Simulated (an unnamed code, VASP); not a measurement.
Sb: VASP beside the unnamed code

```
CELL_PARAMETERS angstrom
2.11834 1.22302 3.85632
-2.11834 1.22302 3.85632
0.00000 -2.44605 3.85632
ATOMIC_POSITIONS crystal
Sb 0.23364 0.23364 0.23364
Sb 0.76636 0.76636 0.76636
```

Change from the starting cell: strain -0.015 along x and y, +0.030 along z, atoms carried along.

Alike in both runs: task single point; functional PBEsol; k mesh 12 × 12 × 12; occupations gaussian, width 0.15 eV; no spin polarisation.

|  | VASP | unnamed code |
| --- | --- | --- |
| version | VASP 6.6.1 | unnamed code |
| potentials or method | VASP PAW PBE potentials, release 64 (Sb_d_GW) | scalar-relativistic, plane waves, PAW |
| plane-wave cutoff (eV) | 500 | 420 |
| valence electrons in the cell | 30 | 30 |

|  | VASP | unnamed code | unnamed code less VASP |
| --- | --- | --- | --- |
| gap on the k mesh at the Fermi level (eV) | none | none | - |
| pressure (GPa) | 0.6 | 0.7 | +0.08 |
| traceless stress, the component that is largest in VASP (GPa) | -1.27 | -1.26 | +0.006 |
| rms of the force components (eV/Å) | 0.072 | 0.073 | +0.0013 |

VASP's potentials were made for PBE, not for PBEsol. Atom by atom the forces differ by 0.001 eV/Å (rms over components). A gap of «none» marks a metal or a gap that the smearing closes.

Neither program's run includes spin-orbit coupling.

How long it took:

- unnamed code: 11 s of wall time on 1 thread of an Arm Neoverse V1, started by `dft run input.yaml --threads 1 --pin off --max-ram 2560MiB --backend cpu --events-out ev --progress --plain --runs-dir out`.

Each time is that of a single run on a host shared with other jobs, which can slow it. A time includes anything else that the run computed. The unnamed code was a development build. These times show the scale of the cost.
